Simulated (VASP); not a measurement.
Wanted: the native input for a VASP 6.6.1 run.

* Task: relaxation of cell and atoms
* Functional: PBE
* Potentials or basis: VASP PAW PBE potentials, release 64 (Sn_d, Te, S)
* Cutoff: 500 eV
* k mesh: 12 × 12 × 4
* Occupations: gaussian, width 0.01 eV
* Spin: no spin polarisation
* Dipole correction: no
* Further INCAR settings: ALGO = Normal; EDIFF = 1e-07; IBRION = 2; EDIFFG = -0.01; NSW = 100; ISIF = 3

The structure of Sn2TeS lies in POSCAR:

```
Sn2TeS
1.0
    4.2678719954      0.0000000000      0.0000000000
   -2.1339359977      3.6960855682      0.0000000000
    0.0000000000      0.0000000000     15.4730270861
Sn Te S
4 2 2
Direct
    0.3333333333      0.6666666667      0.6198879957
    0.6666666667      0.3333333333      0.1198879957
    0.6666666667      0.3333333333      0.3519801796
    0.3333333333      0.6666666667      0.8519801796
    0.0000000000      0.0000000000      0.0084093448
    0.0000000000      0.0000000000      0.5084093448
    0.3333333333      0.6666666667      0.2697258757
    0.6666666667      0.3333333333      0.7697258757
```

These files were run (other wordings do the same):

INCAR

```
SYSTEM = Sn2TeS
  ALGO = Normal
  EDIFF = 1E-7
  EDIFFG = -0.01
  ENCUT = 500
  GGA = PE
  GGA_COMPAT = .FALSE.
  IBRION = 2
  ISIF = 3
  ISMEAR = 0
  KPAR = 4
  LASPH = .TRUE.
  LCHARG = .FALSE.
  LREAL = .FALSE.
  LWAVE = .FALSE.
  NELM = 120
  NELMIN = 4
  NSW = 100
  PREC = Accurate
  SIGMA = 0.01
```

KPOINTS

```
k-points
0
G
  12 12 4
  0 0 0
```

Potentials or basis: VASP PAW PBE potentials, release 64 (Sn_d, Te, S).

Command:

```bash
$ cat potpaw_PBE.64/Sn_d/POTCAR potpaw_PBE.64/Te/POTCAR potpaw_PBE.64/S/POTCAR > POTCAR
$ mpirun -np 4 vasp_std > vasp.out
```

It gave:

```
Relaxed volume                        : 30.48 Å³/atom
Relaxed cell                          : a = 4.264 Å, b = 4.264 Å, c = 15.486 Å, α = 90.00°, β = 90.00°, γ = 120.00°
Space group after relaxing (to 0.1 Å) : P6_3mc (No. 186)
Energy gained by relaxing             : 0.1 meV/atom
Ionic steps                           : 7
Pressure after relaxing               : 0.0 GPa
Largest force after relaxing          : 0.003 eV/Å
Band gap on the k mesh                : 0.07 eV (least direct gap 0.82 eV)
```

Caveat: semilocal functionals underestimate gaps, and a narrow one can read as zero; spin-orbit coupling is left out, which moves the levels of the heavy elements.

Run time: 25 min on 4 MPI ranks on Oxide Virtual Turin-like Processor, on a shared host, peak memory 0.69 GiB a rank.
